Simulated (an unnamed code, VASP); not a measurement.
**Two plane-wave programs on Au**

INCAR

```
  PREC = Accurate
  ENCUT = 520
  EDIFF = 1E-6
  ISMEAR = 0
  SIGMA = 0.15
  LREAL = False
  LASPH = True
  NELM = 100
  ALGO = Fast
  ISIF = 2
  LWAVE = False
  LCHARG = True
  GGA = PE
  LELF = True
  LVHAR = True
  NBANDS = 12
```

KPOINTS

```
regular mesh
0
Gamma
  24 24 24
```

File POSCAR:

```
Au
1.0
    0.0000000000      2.0790388404      2.1102244230
    2.0790388404      0.0000000000      2.1102244230
    2.0790388404      2.0790388404      0.0000000000
Au
1
Direct
    0.0000000000      0.0000000000      0.0000000000
```

Input for the unnamed code:

```yaml
crystal:
  lattice:
    - [0.0, 2.0790388404, 2.110224423]
    - [2.0790388404, 0.0, 2.110224423]
    - [2.0790388404, 2.0790388404, 0.0]
  atoms:
    - { symbol: Au, position: [0.0, 0.0, 0.0] }
basis:
  ecutwfc: 420
kpoints:
  mp_grid: { grid: [24, 24, 24] }
hamiltonian:
  xc: pbe
scf:
  occupations: { method: gaussian, width: 0.15 }
output:
  forces: true
  stress: true
  eigenvalues: true
```

Change from the starting cell: strain +0.000 along x and y, +0.015 along z, atoms carried along.

Alike in both runs: task single point; functional PBE; k mesh 24 × 24 × 24; occupations gaussian, width 0.15 eV; no spin polarisation.

|  | VASP | unnamed code |
| --- | --- | --- |
| version | VASP 6.6.1 | unnamed code |
| potentials or method | VASP PAW PBE potentials, release 64 (Au) | scalar-relativistic, plane waves, PAW |
| plane-wave cutoff (eV) | 520 | 420 |
| valence electrons in the cell | 11 | 19 |

VASP gave:

```
gap on the k mesh at the Fermi level (eV)                     : none
pressure (GPa)                                                : -2.1
traceless stress, the component that is largest in VASP (GPa) : -0.29
```

**Question.** Which values does the unnamed code return?

**Answer.** gap on the k mesh at the Fermi level (eV): none; pressure (GPa): -2.0; traceless stress, the component that is largest in VASP (GPa): -0.29.

A gap of «none» marks a metal or a gap that the smearing closes. The functional is the same, so the differences come from potentials, cutoffs and numerics. VASP's potentials hold 11 valence electrons a cell and the unnamed code's 19, so a difference there can come from the potentials and not from the codes.

Spin-orbit coupling is off throughout.

How long it took:

|  | unnamed code | VASP |
| --- | --- | --- |
| wall time | 7.1 s | not given |
| run on | 2 threads | 1 core |
| processor | Intel Xeon Platinum 8259CL (Skylake/Cascade Lake) | Intel Xeon 8259CL |
| launch command | `dft run input.yaml --threads 2 --pin off --max-ram 5120MiB --backend cpu --events-out ev --progress --plain --runs-dir out` | `mpirun -np 1 vasp_std > vasp.out` |

Each time is that of a single run on a shared host, so it is rough. A run may also have computed things that aren't shown. The unnamed code was a development build. These times show the scale of the cost.
